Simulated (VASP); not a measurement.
# Rh (Fd-3m) in VASP: settings compared

Aim: see how the results for Rh move with the level of theory and the settings. Levels: LDA, PBE. Tasks: single point.

Everything below comes from runs of VASP 6.6.1. Logs are shortened: lines on timing, memory, paths and dates and some standing lists are left out, and cuts for length are marked.

## Step 1: The cell of the first run

It takes space group Fd-3m (No. 227, cubic). The conventional cell has a = 5.513 Å, b = 5.513 Å, c = 5.513 Å, α = 90.00°, β = 90.00°, γ = 90.00°. Rh (site symmetry -43m) has 4 Rh at 2.39 Å within 3.2 Å.

This isn't the form of Rh at room conditions, which is fcc.

## Step 2: Single point, LDA

Contents of INCAR:

```
SYSTEM = Rh
PREC = Accurate ; ENCUT = 500
EDIFF = 1E-6 ; ISMEAR = -1
SIGMA = 0.08 ; LREAL = .FALSE.
LASPH = .TRUE. ; NELM = 120
ALGO = Normal ; ISIF = 2
LWAVE = .FALSE. ; LCHARG = .FALSE.
GGA = CA ; NBANDS = 22
GGA_COMPAT = .FALSE.
```

Contents of KPOINTS:

```
regular mesh
0
G
  11 11 11
  0 0 0
```

Contents of POSCAR:

```
Rh
1.0
    0.0000000000      2.7567307398      2.7567307398
    2.7567307398      0.0000000000      2.7567307398
    2.7567307398      2.7567307398      0.0000000000
Rh
2
Direct
    0.0000000000      0.0000000000      0.0000000000
    0.2500000000      0.2500000000      0.2500000000
```

Potentials or basis: VASP PAW LDA potentials, release 64 (Rh_pv).

Run with:

```sh
$ cat potpaw_LDA.64/Rh_pv/POTCAR > POTCAR
$ mpirun -np 1 vasp_std > vasp.out
```

OUTCAR:

```text
SYSTEM = Rh
   PREC = Accurate
   ENCUT = 500
   EDIFF = 1E-6
   ISMEAR = -1
   LREAL = .FALSE.
   LASPH = .TRUE.
   NELM = 120
   ISIF = 2
   GGA = CA

 ion  position               nearest neighbor table
   1  0.000  0.000  0.000-   2 2.39   2 2.39   2 2.39   2 2.39
   2  0.250  0.250  0.250-   1 2.39   1 2.39   1 2.39   1 2.39

  LATTYP: Found a face centered cubic cell.
 ALAT       =     5.5134614796

  Lattice vectors:

 A1 = (   0.0000000000,   2.7567307398,   2.7567307398)
 A2 = (   2.7567307398,   0.0000000000,   2.7567307398)
 A3 = (   2.7567307398,   2.7567307398,   0.0000000000)

Analysis of symmetry for initial positions (statically):
=====================================================================
 Subroutine PRICEL returns:
 Original cell was already a primitive cell.

 Routine SETGRP: Setting up the symmetry group for a
 face centered cubic supercell.

 Subroutine GETGRP returns: Found 48 space group operations
 (whereof 24 operations were pure point group operations)
 out of a pool of 48 trial point group operations.

The static configuration has the point symmetry T_d .
 The point group associated with its full space group is O_h .

Analysis of symmetry for dynamics (positions and initial velocities):
=====================================================================
 Subroutine PRICEL returns:
 Original cell was already a primitive cell.

 Routine SETGRP: Setting up the symmetry group for a
 face centered cubic supercell.

 Subroutine GETGRP returns: Found 48 space group operations
 (whereof 24 operations were pure point group operations)
 out of a pool of 48 trial point group operations.

The dynamic configuration has the point symmetry T_d .
 The point group associated with its full space group is O_h .

 Subroutine INISYM returns: Found 48 space group operations
 (whereof 24 operations are pure point group operations),
 and found     1 'primitive' translations

----------------------------------------------------------------------------------------

                                     Primitive cell

  volume of cell :      41.8999

  direct lattice vectors                    reciprocal lattice vectors
     0.000000000  2.756730740  2.756730740    -0.181374261  0.181374261  0.181374261
     2.756730740  0.000000000  2.756730740     0.181374261 -0.181374261  0.181374261
     2.756730740  2.756730740  0.000000000     0.181374261  0.181374261 -0.181374261

  length of vectors
     3.898606000  3.898606000  3.898606000     0.314149435  0.314149435  0.314149435

  position of ions in fractional coordinates (direct lattice)
     0.000000000  0.000000000  0.000000000
     0.250000000  0.250000000  0.250000000

  ion indices of the primitive-cell ions
   primitive index   ion index
                 1           1
                 2           2

----------------------------------------------------------------------------------------

 KPOINTS: regular mesh

Automatic generation of k-mesh.
 Grid dimensions read from file:
 generate k-points for:   11   11   11

 Generating k-lattice:

  Cartesian coordinates                     Fractional coordinates (reciprocal lattice)
    -0.016488569  0.016488569  0.016488569     0.090909091  0.000000000  0.000000000
     0.016488569 -0.016488569  0.016488569     0.000000000  0.090909091  0.000000000
     0.016488569  0.016488569 -0.016488569     0.000000000  0.000000000  0.090909091

  Length of vectors
     0.028559040  0.028559040  0.028559040

  Shift w.r.t. Gamma in fractional coordinates (k-lattice)
     0.000000000  0.000000000  0.000000000

 Subroutine IBZKPT returns following result:
 ===========================================

 Found     56 irreducible k-points:

 Following reciprocal coordinates:
            Coordinates               Weight
  0.000000  0.000000  0.000000      1.000000
  0.090909  0.000000  0.000000      8.000000
  0.181818  0.000000  0.000000      8.000000
  0.272727  0.000000  0.000000      8.000000
  0.363636  0.000000  0.000000      8.000000
  0.454545  0.000000  0.000000      8.000000
[... 16 lines left out ...]
 -0.272727  0.181818  0.000000     24.000000
 -0.181818  0.181818  0.000000     12.000000
 [... further k-points ...]
   k-points           NKPTS =     56   k-points in BZ     NKDIM =     56   number of bands    NBANDS=     22
   number of dos      NEDOS =    301   number of ions     NIONS =      2
   total plane-waves  NPLWV =  21952
   dimension x,y,z NGX =    28 NGY =   28 NGZ =   28
   dimension x,y,z NGXF=    56 NGYF=   56 NGZF=   56
   ions per type =               2
   NGX,Y,Z   is equivalent  to a cutoff of  11.94, 11.94, 11.94 a.u.
   NGXF,Y,Z  is equivalent  to a cutoff of  23.88, 23.88, 23.88 a.u.
 SYSTEM =  Rh
   PREC   = accura    normal or accurate (medium, high low for compatibility)
   ISTART =      0    job   : 0-new  1-cont  2-samecut
   ICHARG =      2    charge: 1-file 2-atom 10-const
   ISPIN  =      1    spin polarized calculation?
   LNONCOLLINEAR =      F non collinear calculations
   LSORBIT =      F    spin-orbit coupling
   LASPH  =      T    aspherical Exc in radial PAW
   ENCUT  =  500.0 eV  36.75 Ry    6.06 a.u.   7.11  7.11  7.11*2*pi/ulx,y,z
   NELM   =    120;   NELMIN=  2; NELMDL= -5     # of ELM steps
   EDIFF  = 0.1E-05   stopping-criterion for ELM
   LREAL  =      F    real-space projection
   EDIFFG = 0.1E-04   stopping-criterion for IOM
   NSW    =      0    number of steps for IOM
   IBRION =     -1    ionic relax: 0-MD 1-quasi-New 2-CG
   NFREE  =      0    steps in history (QN), initial steepest desc. (CG)
   ISIF   =      2    stress and relaxation
   ISYM   =      2    0-nonsym 1-usesym 2-fastsym
   POTIM  = 0.5000    time-step for ionic-motion
   TEBEG  =    0.0;   TEEND  =   0.0 temperature during run
   PSTRESS=    0.0 pullay stress
   NELECT =      30.0000    total number of electrons
   NUPDOWN=      -1.0000    fix difference up-down
   EMIN   =  10.00;   EMAX   =-10.00  energy-range for DOS
   EFERMI =   0.00;   METHOD = LEGACY
   ISMEAR =    -1;   SIGMA  =   0.08  broadening in eV -4-tet -1-fermi 0-gaus
   EFERMI_NEDOS =   21; number of points for ismear=-14 and -15
   IALGO  =     38    algorithm
   IMIX   =      4    mixing-type and parameters
     AMIX     =   0.40;   BMIX     =  1.00
     AMIX_MAG =   1.60;   BMIX_MAG =  1.00
  volume/ion in A,a.u.               =      20.95       141.38
  Fermi-wavevector in a.u.,A,eV,Ry     =   1.464573  2.767641 29.184128  2.144973
  Thomas-Fermi vector in A             =   2.580533
   LORBIT       =      0    0 simple, 1 ext, 2 COOP (PROOUT), +10 PAW based schemes
   GGA     = CA    functional components
   LHFCALC =     F    Hartree Fock is set to
   AEXX    =    0.0000 exact exchange contribution
   IVDW    =     0    specifies the selected vdW correction
   LEPSILON=     F    determine dielectric tensor
   LRPA    =     F    only Hartree local field effects (RPA)
 non-spin polarized calculation
  energy-cutoff  :      500.00
  volume of cell :       41.90
 maximum number of plane-waves:      1074
   NGX = 15   NGY = 15   NGZ = 15

 number of electron      30.0000003 magnetization

 Free energy of the ion-electron system (eV)
  ---------------------------------------------------
  ext. energy  EPLUGINS =         0.00000000
  ---------------------------------------------------
  free energy    TOTEN  =       -14.67706081 eV

  energy without entropy =      -14.60801425  energy(sigma->0) =      -14.64253753

 E-fermi :   6.0647     XC(G=0): -11.4683

 val. band max:        6.0609030732   @ k =  -0.2727   0.0909   0.0000
 cond. band min:       6.0810573587   @ k =  -0.2727   0.2727   0.0000
 fundamental gap:      0.0201542855
 Fermi energy:         6.0647206912

 k-point     1 :       0.0000    0.0000    0.0000
  band No.  band energies     occupation
      1     -40.8323      2.00000
      2     -40.8323      2.00000
      3     -40.8323      2.00000
      4     -40.2161      2.00000
      5     -40.2161      2.00000
      6     -40.2161      2.00000
[... 14 lines left out ...]
     21      18.7573      0.00000
     22      18.9276      0.00000

 k-point     2 :       0.0909    0.0000    0.0000
  band No.  band energies     occupation
      1     -40.8379      2.00000
      2     -40.8379      2.00000
      3     -40.8307      2.00000
      4     -40.2183      2.00000
      5     -40.2103      2.00000
      6     -40.2103      2.00000
[... 14 lines left out ...]
     21      18.1363      0.00000
     22      19.3993      0.00000

 k-point     3 :       0.1818    0.0000    0.0000
  band No.  band energies     occupation
      1     -40.8523      2.00000
      2     -40.8523      2.00000
      3     -40.8263      2.00000
      4     -40.2243      2.00000
      5     -40.1955      2.00000
      6     -40.1955      2.00000
[... 14 lines left out ...]
     21      17.4244      0.00000
     22      19.9764      0.00000

 k-point     4 :       0.2727    0.0000    0.0000
  band No.  band energies     occupation
      1     -40.8702      2.00000
      2     -40.8702      2.00000
      3     -40.8206      2.00000
      4     -40.2320      2.00000
      5     -40.1771      2.00000
      6     -40.1771      2.00000
[... 14 lines left out ...]
     21      16.9053      0.00000
     22      19.8142      0.00000

 k-point     5 :       0.3636    0.0000    0.0000
  band No.  band energies     occupation
      1     -40.8858      2.00000
      2     -40.8858      2.00000
      3     -40.8154      2.00000
      4     -40.2389      2.00000
      5     -40.1609      2.00000
      6     -40.1609      2.00000
[... 417 lines left out ...]
 k-point    22 :      -0.3636    0.1818    0.0000
  band No.  band energies     occupation
      1     -40.9456      2.00000
      2     -40.9037      2.00000
      3     -40.7315      2.00000
      4     -40.3222      2.00000
      5     -40.1424      2.00000
      6     -40.1032      2.00000
[... 14 lines left out ...]
     21      16.6480      0.00000
     22      20.7694      0.00000

 k-point    23 :      -0.2727    0.1818    0.0000
  band No.  band energies     occupation
      1     -40.9328      2.00000
      2     -40.8873      2.00000
      3     -40.7544      2.00000
      4     -40.2985      2.00000
      5     -40.1593      2.00000
      6     -40.1157      2.00000
[... 14 lines left out ...]
     21      16.8697      0.00000
     22      20.3586      0.00000

 k-point    24 :      -0.1818    0.1818    0.0000
  band No.  band energies     occupation
      1     -40.9091      2.00000
      2     -40.8695      2.00000
      3     -40.7827      2.00000
      4     -40.2694      2.00000
      5     -40.1776      2.00000
      6     -40.1390      2.00000
[... 14 lines left out ...]
     21      17.1563      0.00000
     22      19.8342      0.00000

 [... further k-points ...]

------------------------ aborting loop because EDIFF is reached ----------------------------------------

  FORCE on cell =-STRESS in cart. coord.  units (eV):
  Direction    XX          YY          ZZ          XY          YZ          ZX
  --------------------------------------------------------------------------------------
  -------------------------------------------------------------------------------------
  Total       -2.2893636     -2.2893636     -2.2893636      0.0000000     -0.0000000     -0.0000000
  in kB      -87.5411630    -87.5411630    -87.5411630      0.0000000     -0.0000000     -0.0000000
  external PRESSURE =     -87.5411630 kB  Pullay stress =       0.0000000 kB

 VOLUME and BASIS-vectors are now :
 -----------------------------------------------------------------------------
  energy-cutoff  :      500.00
  volume of cell :       41.90
      direct lattice vectors                 reciprocal lattice vectors
     0.000000000  2.756730740  2.756730740    -0.181374261  0.181374261  0.181374261
     2.756730740  0.000000000  2.756730740     0.181374261 -0.181374261  0.181374261
     2.756730740  2.756730740  0.000000000     0.181374261  0.181374261 -0.181374261

 POSITION                                       TOTAL-FORCE (eV/Angst)
 -----------------------------------------------------------------------------------
      0.00000      0.00000      0.00000        -0.000000     -0.000000     -0.000000
      1.37837      1.37837      1.37837         0.000000      0.000000      0.000000
 -----------------------------------------------------------------------------------
    total drift:                                0.000000      0.000000      0.000000

  FREE ENERGIE OF THE ION-ELECTRON SYSTEM (eV)
  ---------------------------------------------------
  free  energy   TOTEN  =       -14.6770608063 eV

  energy  without entropy=      -14.6080142532  energy(sigma->0) =      -14.64253753
```

Run time: 32 s. Hardware: 1 thread of Intel Xeon (Emerald Rapids), shared host; peak memory 0.16 GiB.

What came out:

* Free energy: -14.6771 eV
* Pressure: -8.8 GPa
* Band gap on the k mesh: zero (bands 15 and 16 overlap by 1.10 eV)

Levels at points of the mesh, in eV from the Fermi level:
| k point | band 13 | band 14 | band 15 | band 16 | band 17 | band 18 |
| --- | --- | --- | --- | --- | --- | --- |
| (0.00, 0.00, 0.00) | -1.44 | -1.44 | -1.44 | 0.39 | 0.39 | 12.48 |

Caveat: the cell stands under tension.

## Step 3: Single point, PBE

Contents of INCAR:

```
SYSTEM = Rh
PREC = Accurate ; ENCUT = 500
EDIFF = 1E-6 ; ISMEAR = -1
SIGMA = 0.08 ; LREAL = .FALSE.
LASPH = .TRUE. ; NELM = 120
ALGO = Normal ; ISIF = 2
LWAVE = .FALSE. ; LCHARG = .TRUE.
GGA = PE ; LELF = .TRUE.
LVHAR = .TRUE. ; NBANDS = 22
GGA_COMPAT = .FALSE.
```

Contents of KPOINTS:

```
Automatic mesh
0
G
  11 11 11
  0 0 0
```

POSCAR is that of step 2.

Potentials or basis: VASP PAW PBE potentials, release 64 (Rh_pv).

Run with:

```sh
$ cat potpaw_PBE.64/Rh_pv/POTCAR > POTCAR
$ mpirun -np 1 vasp_std > vasp.out
```

OUTCAR:

```text
SYSTEM = Rh
   PREC = Accurate
   ENCUT = 500
   EDIFF = 1E-6
   ISMEAR = -1
   LREAL = .FALSE.
   LASPH = .TRUE.
   NELM = 120
   ISIF = 2
   GGA = PE

 ion  position               nearest neighbor table
   1  0.000  0.000  0.000-   2 2.39   2 2.39   2 2.39   2 2.39
   2  0.250  0.250  0.250-   1 2.39   1 2.39   1 2.39   1 2.39

  LATTYP: Found a face centered cubic cell.
 ALAT       =     5.5134614796

  Lattice vectors:

[... 787 lines left out ...]

------------------------ aborting loop because EDIFF is reached ----------------------------------------

  FORCE on cell =-STRESS in cart. coord.  units (eV):
  Direction    XX          YY          ZZ          XY          YZ          ZX
  --------------------------------------------------------------------------------------
  -------------------------------------------------------------------------------------
  Total        0.0495731      0.0495731      0.0495731      0.0000000      0.0000000      0.0000000
  in kB        1.8955861      1.8955861      1.8955861      0.0000000      0.0000000      0.0000000
  external PRESSURE =       1.8955861 kB  Pullay stress =       0.0000000 kB

 VOLUME and BASIS-vectors are now :
 -----------------------------------------------------------------------------
  energy-cutoff  :      500.00
  volume of cell :       41.90
      direct lattice vectors                 reciprocal lattice vectors
     0.000000000  2.756730740  2.756730740    -0.181374261  0.181374261  0.181374261
     2.756730740  0.000000000  2.756730740     0.181374261 -0.181374261  0.181374261
     2.756730740  2.756730740  0.000000000     0.181374261  0.181374261 -0.181374261

 POSITION                                       TOTAL-FORCE (eV/Angst)
 -----------------------------------------------------------------------------------
      0.00000      0.00000      0.00000         0.000000      0.000000      0.000000
      1.37837      1.37837      1.37837        -0.000000     -0.000000     -0.000000
 -----------------------------------------------------------------------------------
    total drift:                                0.000000      0.000000      0.000000

  FREE ENERGIE OF THE ION-ELECTRON SYSTEM (eV)
  ---------------------------------------------------
  free  energy   TOTEN  =       -12.3347991748 eV

  energy  without entropy=      -12.2647363881  energy(sigma->0) =      -12.29976778
```

OSZICAR:

```text
N       E                     dE             d eps       ncg     rms          rms(c)
DAV:   1     0.313199583555E+03    0.31320E+03   -0.18503E+04  2544   0.140E+03
DAV:   2    -0.647149475727E+01   -0.31967E+03   -0.30728E+03  2644   0.434E+02
DAV:   3    -0.127978983377E+02   -0.63264E+01   -0.62827E+01  2800   0.713E+01
DAV:   4    -0.128529496866E+02   -0.55051E-01   -0.55047E-01  2804   0.664E+00
DAV:   5    -0.128541281595E+02   -0.11785E-02   -0.11785E-02  2842   0.983E-01    0.971E+00
DAV:   6    -0.123540482063E+02    0.50008E+00   -0.17172E+00  2752   0.125E+01    0.408E+00
DAV:   7    -0.123401760710E+02    0.13872E-01   -0.20990E-02  2596   0.149E+00    0.230E+00
DAV:   8    -0.123346906947E+02    0.54854E-02   -0.61611E-03  2740   0.825E-01    0.662E-02
DAV:   9    -0.123347822737E+02   -0.91579E-04   -0.23680E-04  2788   0.158E-01    0.333E-02
DAV:  10    -0.123347993207E+02   -0.17047E-04   -0.17229E-05  2704   0.362E-02    0.362E-03
DAV:  11    -0.123347991748E+02    0.14590E-06   -0.65532E-07  1874   0.705E-03
   1 F= -.12334799E+02 E0= -.12299768E+02  d E =-.700628E-01
```

Run time: 22 s. Hardware: 1 thread of Intel Xeon (Emerald Rapids), shared host; peak memory 0.18 GiB.

Results:

| Quantity | Value |
| --- | --- |
| Free energy | -12.3348 eV |
| Pressure | 0.2 GPa |
| Band gap on the k mesh | zero (bands 15 and 16 overlap by 1.12 eV) |

The gap in the log of VASP goes by the Fermi energy; the results here count the filled bands.